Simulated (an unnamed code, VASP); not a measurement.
One calculation of Mo, two programs

```
Mo
1.0
     1.49011    0.86032    7.20161
    -1.49011    0.86032    7.20161
     0.00000   -1.72063    7.20161
Mo
3
Direct
  0.00000 0.00000 0.00000
  0.22222 0.22222 0.22222
  0.77778 0.77778 0.77778
```

Alike in both runs: task relaxation of cell and atoms; functional PBEsol; k mesh 6 × 6 × 6; occupations gaussian, width 0.1 eV; no spin polarisation.

|  | VASP | unnamed code |
| --- | --- | --- |
| version | VASP 6.6.1 | unnamed code |
| potentials or method | VASP PAW PBE potentials, release 64 (Mo_sv) | scalar-relativistic, plane waves, PAW |
| plane-wave cutoff (eV) | 600 | 420 |
| valence electrons in the cell | 42 | 42 |

|  | VASP | unnamed code | unnamed code less VASP |
| --- | --- | --- | --- |
| gap on the k mesh at the Fermi level, each at its own relaxed structure (eV) | none | none | - |
| relaxed volume (Å³/atom) | 15.55 | 15.66 | +0.109 |
| relaxed length of the cell vector where the two differ most in proportion (Å) | 6.737 | 6.448 | -0.2893 |

VASP's potentials were made for PBE, not for PBEsol. A gap of «none» marks a metal or a gap that the smearing closes.

The k mesh is coarse, so the values compare programs but aren't converged. Noted on VASP's run: the volume moved by over 15 %.
